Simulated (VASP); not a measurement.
A run of VASP 6.6.1:

INCAR

```
ALGO = Normal
EDIFF = 1E-6
ENCUT = 520
GGA = PE
GGA_COMPAT = F
ISIF = 2
ISMEAR = 1
LASPH = T
LCHARG = F
LREAL = Auto
LWAVE = F
NBANDS = 152
NELM = 120
PREC = Accurate
SIGMA = 0.1
```

KPOINTS

```
k-points
0
Gamma
  2 2 2
```

POSCAR

```
Ti14GeN16
1.0
   -4.2465873400      4.2465873400      4.2465873400
    4.2465873400     -4.2465873400      4.2465873400
    4.2465873400      4.2465873400     -4.2465873400
Ge Ti N
1 14 16
Direct
    0.0195447400      0.0381925400      0.0191824100
   -0.0090537900      0.2540445900      0.7408034500
    0.0090826300      0.4923588400      0.4837482300
    0.0041197900      0.7445643600      0.2495506300
    0.2464167500     -0.0060692700      0.7482114200
    0.2646863100      0.2547256100      0.5134061400
    0.2490934900      0.7438468000      0.0034774600
    0.4887636900     -0.0233288100      0.4883041400
    0.5137318100      0.2542096600      0.2636863400
    0.4841713700      0.4924798700      0.0087890400
    0.4955679100      0.7444935000      0.7409118800
    0.7482629600     -0.0061842400      0.2457922700
    0.7419530500      0.2548196200     -0.0094927100
    0.7627615800      0.5248426700      0.7625479200
    0.7408563300      0.7439720800      0.4951914100
    0.0007244000      0.0005874700      0.5002777900
   -0.0110384500      0.2425772400      0.2540659600
   -0.0045755800      0.4990747000     -0.0049501800
    0.0042926800      0.7546372200      0.7508191800
    0.2498753500     -0.0042788500      0.2494812100
    0.2544969500      0.2426380900     -0.0113721200
    0.2494049300      0.4978971400      0.7489845200
    0.2505633500      0.7550152700      0.5049379800
    0.5007657400      0.0005736300      0.0003392600
    0.5019403900      0.2502649400      0.7487943000
    0.5045127200      0.4990920300      0.5041222300
    0.5052887800      0.7550039300      0.2501644800
    0.7467546600     -0.0042906300      0.7463239500
    0.7491951600      0.2501806300      0.5014752500
    0.7493964700      0.4979037700      0.2489719400
    0.7512793800      0.7547376400      0.0039139300
```

Potentials or basis: VASP PAW PBE potentials, release 64 (Ge_d, Ti_sv, N).

The run is started by

```sh
$ cat potpaw_PBE.64/Ge_d/POTCAR potpaw_PBE.64/Ti_sv/POTCAR potpaw_PBE.64/N/POTCAR > POTCAR
$ mpirun -np 1 vasp_std > vasp.out
```

Hardware: 1 thread of AMD EPYC 7R13 Processor (Zen 3) (shared host).

Task: Estimate the wall time of this run.

Result: Run time: 35 min on 1 thread of AMD EPYC 7R13 Processor (Zen 3) (shared host), peak memory 0.53 GiB. Counts: scf iterations 22, k points 8.
